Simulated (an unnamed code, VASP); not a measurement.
## Zr5TiC6: VASP beside the unnamed code

```xyz
12
Lattice="3.2968 0.0000 0.0003 0.0000 3.2975 0.0001 0.0011 0.0003 13.9360" Properties=species:S:1:pos:R:3 pbc="T T T"
Zr    0.0002    0.0000    2.3655
Zr    1.6488    1.6488    4.7307
Zr    1.6492    1.6489    9.2056
Zr    0.0009    0.0002   11.5705
Zr    1.6485    1.6488    0.0002
Ti    0.0006    0.0002    6.9680
C    -0.0001   -0.0001    0.0000
C     1.6485    1.6488    2.3574
C     0.0004    0.0001    4.7579
C     1.6489    1.6489    6.9682
C     0.0008    0.0002    9.1780
C     1.6494    1.6490   11.5790
```

Change from the starting cell: cell x1, atoms moved at random (sigma 0.05 Å) and cell strained at random (1.5 %), then relaxed without symmetry.

Alike in both runs: functional PBE; k mesh 6 × 6 × 2; occupations gaussian, width 0.2 eV; no spin polarisation.

The unnamed code relaxed the structure, and its values are those at the end. VASP's run is a single point on that final structure, the one shown.

|  | VASP | unnamed code |
| --- | --- | --- |
| version | VASP 6.6.1 | unnamed code |
| potentials or method | VASP PAW PBE potentials, release 64 (Zr_sv, Ti_sv, C) | scalar-relativistic, plane waves, PAW |
| plane-wave cutoff (eV) | 520 | 420 |
| valence electrons in the cell | 96 | 96 |

```tsv
	VASP	unnamed code	unnamed code less VASP
gap on the k mesh at the Fermi level (eV)	none	none	-
pressure (GPa)	0.4	0.1	-0.26
```

A gap of «none» marks a metal or a gap that the smearing closes. The functional is the same, so the differences come from potentials, cutoffs and numerics.

How long it took:

- unnamed code: 15 s of wall time on 4 threads of an AMD EPYC 9R45 (Zen 5), started by `dft run input.yaml --threads 4 --pin off --max-ram 8192MiB --backend cpu --events-out ev --progress --plain --runs-dir out`.

Each run was timed once on a host shared with other jobs, which can slow it. The unnamed code's time covers its whole relaxation, of 6 steps. The unnamed code was a development build. These times show the scale of the cost.
